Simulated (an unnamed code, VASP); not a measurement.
# Si3N: VASP beside the unnamed code

```
Si N
1.0
     3.83334    0.00000    0.00000
     0.00000    5.42117    0.00000
     0.00000    0.00000   22.48776
Si N
6 2
Direct
  0.50000 0.00000 0.17787
  0.00000 0.25000 0.17787
  0.00000 0.50388 0.26087
  0.50000 0.74612 0.26087
  0.50000 0.00860 0.34186
  0.00000 0.24140 0.34186
  0.50000 0.50860 0.50640
  0.50000 0.50860 0.55531
```

Alike in both runs: task single point; functional PBE; dispersion D3(BJ); k mesh 7 × 5 × 1; occupations gaussian, width 0.05 eV; no spin polarisation.

|  | VASP | unnamed code |
| --- | --- | --- |
| version | VASP 6.6.1 | unnamed code |
| potentials or method | VASP PAW PBE potentials, release 64 (Si, N_h) | scalar-relativistic, plane waves, PAW |
| plane-wave cutoff (eV) | 1000 | 420 |
| valence electrons in the cell | 34 | 34 |

The unnamed code gave:

- gap on the k mesh at the Fermi level (eV): none
- rms of the force components (eV/Å): 0.191

Question: Estimate VASP's values.

Answer: gap on the k mesh at the Fermi level (eV): none; rms of the force components (eV/Å): 0.204.

Atom by atom the forces differ by 0.023 eV/Å (rms over components). A gap of «none» marks a metal or a gap that the smearing closes.

Run times:

|  | VASP | unnamed code |
| --- | --- | --- |
| wall time | not given | 13 s |
| run on | 1 core | 1 thread |
| processor | AMD EPYC 7571 | Arm Neoverse V2 |
| launch command | `mpirun -np 1 vasp_std > vasp.out` | `dft run input.yaml --threads 1 --pin off --max-ram 3072MiB --backend cpu --events-out ev --progress --plain --runs-dir out` |

Each run was timed once on a host shared with other jobs, which can slow it. A run may also have computed things that aren't shown. The unnamed code was a development build. These times show the scale of the cost.
